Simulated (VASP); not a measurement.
A run of VASP 6.6.1 is set up as follows.

Contents of INCAR:

```
SYSTEM = B2C
ALGO = Normal
EDIFF = 1E-6
ENCUT = 600
GGA = PE
GGA_COMPAT = .False.
ISIF = 2
ISMEAR = 0
ISPIN = 2
LASPH = .True.
LCHARG = .True.
LELF = .True.
LORBIT = 11
LREAL = .False.
LVHAR = .True.
LWAVE = .False.
MAGMOM = 0 0 1
NBANDS = 16
NELM = 200
PREC = Accurate
SIGMA = 0.1
```

File KPOINTS:

```
k-points
0
Gamma
  8 8 6
  0 0 0
```

POSCAR

```
B2C
1.0
    2.4453008472      0.0000000000      0.0000000000
    0.0000000000      2.4453008472      0.0000000000
    0.0000000000      0.0000000000      3.3458482492
B C
2 1
Direct
    0.5000000000      0.5000000000      0.7527047471
    0.5000000000      0.5000000000      0.2472952529
    0.0000000000      0.0000000000      0.0000000000
```

Potentials or basis: VASP PAW PBE potentials, release 64 (B, C).

The run is started by

```sh
$ cat potpaw_PBE.64/B/POTCAR potpaw_PBE.64/C/POTCAR > POTCAR
$ mpirun -np 1 vasp_std > vasp.out
```

Predict the net moment.

0.00 μB per cell.

Estimate the band gap on the k mesh.

zero (filled and empty bands overlap).

Forces on the atoms (eV/Å):
```
B    0.000  0.000 -0.016
B    0.000  0.000  0.016
C    0.000  0.000  0.000
```

Time and hardware: the PBE single point behind this (3 atoms in its input) took 41 s (wall time) on one MPI rank of Intel Xeon 8481C. The host was shared, so the time is rough.
